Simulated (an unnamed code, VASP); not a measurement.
## ZnSiCl: VASP beside the unnamed code

```
Zn Si Cl
1.0
     3.72365    0.00000    0.00000
     0.00000    3.72365    0.00000
     0.00000    0.00000    7.05483
Zn Si Cl
2 2 2
Direct
  0.00000 0.50000 0.17100
  0.50000 0.00000 0.82900
  0.00000 0.00000 0.00000
  0.50000 0.50000 0.00000
  0.00000 0.50000 0.65000
  0.50000 0.00000 0.35000
```

Alike in both runs: task single point; functional PBE; k mesh 9 × 9 × 5; no spin polarisation.

```csv
,VASP,unnamed code
version,VASP 6.6.1,unnamed code
potentials or method,"VASP PAW PBE potentials, release 64 (Zn, Si, Cl)",PAW plane waves
plane-wave cutoff (eV),520,420
occupations,"fermi-dirac, width 0.1 eV",fermi-dirac
valence electrons in the cell,46,46
```

The unnamed code gave:

- pressure (GPa): 26.3
- traceless stress, the component that is largest in VASP (GPa): -1.19
- rms of the force components (eV/Å): 1.570

Q: Estimate VASP's values.

A: Pressure (GPa): 26.4; traceless stress, the component that is largest in VASP (GPa): -1.20; rms of the force components (eV/Å): 1.580.

Atom by atom the forces differ by 0.010 eV/Å (rms over components).
